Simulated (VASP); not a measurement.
# B8N7 (a cell with a defect) in VASP: further runs, part 2 of 2

VASP 6.6.1. The steps go on from the part before.

## Step 3: Single point, LDA

Input file INCAR:

```
PREC = Accurate
ENCUT = 520
EDIFF = 1E-6
ISMEAR = 0
SIGMA = 0.05
LREAL = Auto
LASPH = T
NELM = 60
ALGO = Normal
ISIF = 2
LWAVE = F
LCHARG = F
NBANDS = 42
NELECT = 56.0
```

Input file KPOINTS:

```
regular mesh
0
Gamma
  6 6 6
```

Input file POSCAR:

```
B8N7
1.0
   -1.2613598139     -2.1847392842      4.1742962428
   -1.2613598139     -2.1847392842     -4.1742962428
    5.0454392554      0.0000000000      0.0000000000
B N
8 7
Direct
    0.8331929424      0.8334737243      0.1666666667
    0.8331929424      0.8334737243      0.6666666667
    0.3331929424      0.3334737243      0.1666666667
    0.3331929424      0.3334737243      0.6666666667
    0.4165262757      0.9168070576      0.8333333333
    0.4165262757      0.9168070576      0.3333333333
    0.9165262757      0.4168070576      0.8333333333
    0.9165262757      0.4168070576      0.3333333333
    0.6459737243      0.0206929424      0.6666666667
    0.1235242697      0.4982434879      0.2467677576
    0.1459737243      0.5206929424      0.6666666667
    0.2293070576      0.1040262757      0.8333333333
    0.2293070576      0.1040262757      0.3333333333
    0.7293070576      0.6040262757      0.8333333333
    0.7293070576      0.6040262757      0.3333333333
```

Potentials or basis: VASP PAW LDA potentials, release 64 (B, N).

On the command line:

```
cat potpaw_LDA.64/B/POTCAR potpaw_LDA.64/N/POTCAR > POTCAR
mpirun -np 1 vasp_std > vasp.out
```

Wall time 6.1 min (1 thread of AMD EPYC 9R45 (Zen 5), shared host); peak memory 0.33 GiB.

Results (log left out):

```
Free energy   : -155.7900 eV
Largest force : 26.349 eV/Å
```

Forces on the atoms (eV/Å):
```
B    -0.221   0.367   3.768
B    -0.011   0.119   0.056
B     1.485   0.250  -0.014
B    -0.117  -0.097   0.302
B    -2.464   1.697  -1.715
B     3.317   1.718  -1.708
B    -0.721   1.353  -1.554
B    13.922   8.433 -11.270
N     0.358  -1.177   0.967
N   -20.958 -11.957  10.586
N     3.486  -0.865   1.310
N     1.079  -0.586   0.445
N    -0.211   0.855   0.844
N     1.276  -0.768  -0.238
N    -0.220   0.656  -1.779
```

Levels at points of the mesh, in eV from the Fermi level:
```
           k point  band 24  band 25  band 26  band 27  band 28  band 29  band 30  band 31  band 32  band 33
(0.00, 0.00, 0.00)    -1.81    -1.08    -0.60    -0.07     0.42     0.67     5.18     5.71     6.89     7.09
(0.50, 0.00, 0.00)    -1.82    -1.48    -1.41    -0.95    -0.68     0.41     3.30     5.10     5.71     6.50
(0.00, 0.50, 0.50)    -1.69    -1.43    -1.24    -1.23    -0.39     0.11     3.58     5.03     5.45     8.10
(0.00, 0.50, 0.00)    -1.90    -1.64    -1.43    -1.08    -0.07     0.33     3.37     4.89     5.73     6.75
(0.50, 0.00, 0.50)    -1.80    -1.53    -1.27    -0.85    -0.18    -0.06     3.61     5.08     5.49     8.06
(0.50, 0.50, 0.00)    -1.87    -1.48    -0.57     0.05     0.17     0.27     3.61     5.36     6.53     7.12
(0.00, 0.00, 0.50)    -1.90    -1.45    -0.92    -0.27     0.05     0.27     3.53     5.35     5.84     7.96
(0.50, 0.50, 0.50)    -2.47    -1.98    -1.55    -1.34    -1.22     0.48     3.60     4.03     5.09     7.36
```

Caveat: the cell carries a net charge on a neutralising background, which shifts energy and pressure; the cell differs from its parent crystal (atoms taken out, atom 10 moved -0.125 of the way to it and +0.350 Å across, host rigid); the cell is charged against a uniform background, so pressure and absolute levels hang on convention.

## Step 4: Single point, LDA

Input file INCAR:

```
SYSTEM = B8N7
PREC     = Accurate       ! precision mode
ENCUT    = 520            ! plane-wave cutoff, eV
EDIFF    = 1E-6           ! SCF threshold, eV
ISMEAR   = 0              ! smearing method
SIGMA    = 0.05           ! smearing width, eV
LREAL    = Auto         
LASPH    = .TRUE.         ! aspherical terms in the spheres
NELM     = 100            ! most SCF steps
ALGO     = Normal         ! electronic algorithm
ISIF     = 2              ! what is computed and relaxed
LWAVE    = .FALSE.        ! write WAVECAR
LCHARG   = .FALSE.        ! write CHGCAR
GGA      = CA             ! functional
NBANDS   = 42             ! bands
NELECT   = 56.0
```

Input file KPOINTS:

```
regular mesh
0
G
  6 6 6
  0 0 0
```

POSCAR: that of step 3 with these lines changed.

```diff
@@ -17,3 +17,3 @@
     0.6459737243      0.0206929424      0.6666666667
-    0.1235242697      0.4982434879      0.2467677576
+    0.0033726334      0.3780918515      0.0064644849
     0.1459737243      0.5206929424      0.6666666667
```

On the command line:

```
cat potpaw_LDA.64/B/POTCAR potpaw_LDA.64/N/POTCAR > POTCAR
mpirun -np 1 vasp_std > vasp.out
```

Run time: 6.5 min. Hardware: 1 thread of AMD EPYC 9R45 (Zen 5), shared host; peak memory 0.33 GiB.

Results (log left out):

```
Free energy   : -146.0198 eV
Largest force : 70.857 eV/Å
```

Forces on the atoms (eV/Å):
```
B    -0.246   0.638   2.957
B     0.127   0.236   1.454
B    -1.559   1.731   1.068
B     0.537  -0.251   0.487
B    -1.235   2.012  -2.006
B     0.369  -1.853  -2.577
B   -53.407   5.888 -35.763
B    -0.621  -0.357  -1.535
N    -0.686   4.251   2.081
N    60.751 -12.226  34.359
N    -2.970  -0.260   0.990
N     0.120  -0.351   1.988
N    -0.622   0.686   0.109
N     0.048  -0.382  -2.628
N    -0.606   0.239  -0.983
```

Levels at points of the mesh, in eV from the Fermi level:
```csv
k point,band 25,band 26,band 27,band 28,band 29,band 30,band 31,band 32
"(0.00, 0.00, 0.00)",-1.33,-0.18,0.00,0.42,1.02,2.99,5.13,5.74
"(0.50, 0.00, 0.00)",-1.83,-1.33,-1.02,-0.13,0.41,3.36,4.95,5.57
"(0.00, 0.50, 0.50)",-1.54,-1.42,-0.73,-0.56,1.25,3.25,3.63,5.01
"(0.00, 0.50, 0.00)",-1.62,-1.22,-1.16,-0.15,0.18,3.49,4.88,5.43
"(0.50, 0.00, 0.50)",-1.64,-1.44,-0.92,-0.31,1.21,3.30,3.74,5.06
"(0.50, 0.50, 0.00)",-1.35,-0.60,0.05,0.14,0.99,2.67,3.62,5.55
"(0.00, 0.00, 0.50)",-1.84,-0.98,-0.47,-0.17,0.02,3.51,4.73,5.68
"(0.50, 0.50, 0.50)",-1.72,-1.46,-1.13,-0.69,0.19,3.08,3.80,4.53
```

Caveat: the cell carries a net charge on a neutralising background, which shifts energy and pressure; the cell differs from its parent crystal (atoms taken out, atom 10 moved -0.125 of the way to it and -0.700 Å across, host rigid); the cell is charged against a uniform background, so pressure and absolute levels hang on convention; atoms lie so close that the PAW spheres overlap strongly, which falsifies energies and pressures.

## Step 5: Single point, LDA

Input file INCAR:

```
SYSTEM = B8N7
PREC = Accurate
ENCUT = 520
EDIFF = 1E-7
ISMEAR = 0
SIGMA = 0.05
LREAL = Auto
LASPH = .True.
NELM = 60
ALGO = Normal
ISIF = 2
LWAVE = .False.
LCHARG = .True.
LELF = .True.
LVHAR = .True.
NELECT = 56.0
NBANDS = 42
```

Input file KPOINTS:

```
Automatic mesh
0
Gamma
  6 6 6
  0 0 0
```

POSCAR: that of step 4 with these lines changed.

```diff
@@ -17,3 +17,3 @@
     0.6459737243      0.0206929424      0.6666666667
-    0.0033726334      0.3780918515      0.0064644849
+    0.0634484515      0.4381676697      0.1266161212
     0.1459737243      0.5206929424      0.6666666667
```

On the command line:

```
cat potpaw_LDA.64/B/POTCAR potpaw_LDA.64/N/POTCAR > POTCAR
mpirun -np 1 vasp_std > vasp.out
```

It took 8.1 min on 1 thread of AMD EPYC 9R45 (Zen 5), shared host; peak memory 0.33 GiB.

Results (log left out):

| Item | Value |
| --- | --- |
| Free energy | -159.1130 eV |
| Largest force | 6.054 eV/Å |

Forces in eV/Å, atoms in the order of the input:
```
B   -0.270  0.313  3.899
B    0.209  0.105 -0.237
B    0.048  1.247 -0.361
B    0.008 -0.252 -0.096
B   -2.949  1.973 -1.926
B    3.111  0.912 -1.933
B   -1.700  1.101 -1.483
B    1.433 -2.130 -2.255
N   -1.657  1.761  0.888
N    0.946 -5.355  2.660
N    0.473  0.196  0.739
N    0.640 -0.485  1.714
N   -0.516  0.547  0.907
N    0.560 -0.447 -1.223
N   -0.336  0.515 -1.294
```

Levels at points of the mesh, in eV from the Fermi level:
| k point | band 25 | band 26 | band 27 | band 28 | band 29 | band 30 | band 31 | band 32 |
| --- | --- | --- | --- | --- | --- | --- | --- | --- |
| (0.00, 0.00, 0.00) | -1.14 | -0.72 | 0.17 | 0.51 | 0.63 | 5.78 | 6.43 | 6.69 |
| (0.50, 0.00, 0.00) | -1.40 | -1.10 | -0.70 | -0.51 | 0.37 | 3.36 | 5.16 | 5.74 |
| (0.00, 0.50, 0.50) | -1.40 | -1.08 | -0.84 | -0.25 | 0.49 | 3.42 | 5.11 | 5.47 |
| (0.00, 0.50, 0.00) | -1.43 | -1.16 | -0.78 | -0.64 | 0.35 | 3.50 | 5.12 | 5.77 |
| (0.50, 0.00, 0.50) | -1.52 | -1.23 | -0.77 | -0.13 | 0.52 | 3.44 | 5.12 | 5.57 |
| (0.50, 0.50, 0.00) | -1.46 | -0.78 | 0.01 | 0.22 | 0.25 | 3.45 | 6.55 | 6.71 |
| (0.00, 0.00, 0.50) | -1.38 | -0.95 | -0.24 | -0.03 | 0.25 | 3.57 | 5.69 | 6.55 |
| (0.50, 0.50, 0.50) | -2.04 | -1.33 | -1.27 | -1.12 | 0.32 | 3.50 | 4.07 | 5.86 |

Caveat: the cell carries a net charge on a neutralising background, which shifts energy and pressure; the cell differs from its parent crystal (atoms taken out, atom 10 moved -0.125 of the way to it and -0.175 Å across, host rigid); the cell is charged against a uniform background, so pressure and absolute levels hang on convention.

## Step 6: Single point, LDA

Input file INCAR:

```
SYSTEM = B8N7
PREC = Accurate ; ENCUT = 520
EDIFF = 1E-6 ; ISMEAR = 0
SIGMA = 0.05 ; LREAL = Auto
LASPH = .TRUE. ; NELM = 100
ALGO = Normal ; ISIF = 2
LWAVE = .FALSE. ; LCHARG = .FALSE.
GGA = CA ; NBANDS = 42
NELECT = 56.0
```

Input file KPOINTS:

```
Automatic mesh
0
G
  6 6 6
  0 0 0
```

POSCAR: that of step 5 with these lines changed.

```diff
@@ -17,3 +17,3 @@
     0.6459737243      0.0206929424      0.6666666667
-    0.0634484515      0.4381676697      0.1266161212
+    0.1908726334      0.5655918515      0.0064644849
     0.1459737243      0.5206929424      0.6666666667
```

Potentials or basis: VASP PAW LDA potentials, release 64 (B, N).

On the command line:

```
cat potpaw_LDA.64/B/POTCAR potpaw_LDA.64/N/POTCAR > POTCAR
mpirun -np 1 vasp_std > vasp.out
```

Wall time 15 min (1 thread of Intel Xeon Platinum 8259CL at 2.50GHz (Skylake/Cascade Lake), shared host); peak memory 0.36 GiB.

It converged, with:

| Item | Value |
| --- | --- |
| Free energy | -151.5280 eV |
| Largest force | 30.515 eV/Å |

Forces on the atoms (eV/Å):
```
B    -0.826  -0.341   3.240
B     0.621  -0.348   0.562
B    -2.584   0.034   1.956
B    -0.443  -0.109   2.028
B    -2.850  -0.546  -2.510
B    -0.582   0.338  -1.948
B    -7.880  23.228 -15.429
B     2.069   1.150  -3.125
N    -0.651   1.023   1.191
N    15.940 -22.992  12.183
N    -2.998  -1.799   2.828
N     0.708   0.083   1.915
N    -0.225   0.085  -1.272
N     0.507   0.326  -2.147
N    -0.808  -0.132   0.529
```

Levels at points of the mesh, in eV from the Fermi level:
```
           k point  band 24  band 25  band 26  band 27  band 28  band 29  band 30  band 31  band 32  band 33
(0.00, 0.00, 0.00)    -1.71    -1.32    -0.25    -0.06     0.34     1.24     2.51     5.47     6.04     6.48
(0.50, 0.00, 0.00)    -2.01    -1.57    -1.40    -0.71    -0.69     1.83     2.65     3.64     4.79     4.98
(0.00, 0.50, 0.50)    -2.28    -1.98    -1.36    -1.15    -0.13     0.79     3.16     4.62     4.87     5.79
(0.00, 0.50, 0.00)    -2.02    -1.66    -1.41    -0.96    -0.36     1.89     2.77     3.50     4.81     5.20
(0.50, 0.00, 0.50)    -2.27    -1.67    -1.31    -0.97    -0.48     0.71     3.25     4.62     4.89     6.05
(0.50, 0.50, 0.00)    -2.13    -1.23    -0.70     0.04     0.11     1.55     2.36     3.11     5.75     6.11
(0.00, 0.00, 0.50)    -1.85    -1.64    -1.21    -0.38    -0.31    -0.05     2.80     4.76     5.76     7.07
(0.50, 0.50, 0.50)    -2.83    -1.91    -1.57    -1.07    -0.41     0.11     2.59     3.59     4.78     5.88
```

Caveat: the cell carries a net charge on a neutralising background, which shifts energy and pressure; the cell differs from its parent crystal (atoms taken out, atom 10 moved 0.250 of the way to it and -0.700 Å across, host rigid); the cell is charged against a uniform background, so pressure and absolute levels hang on convention.
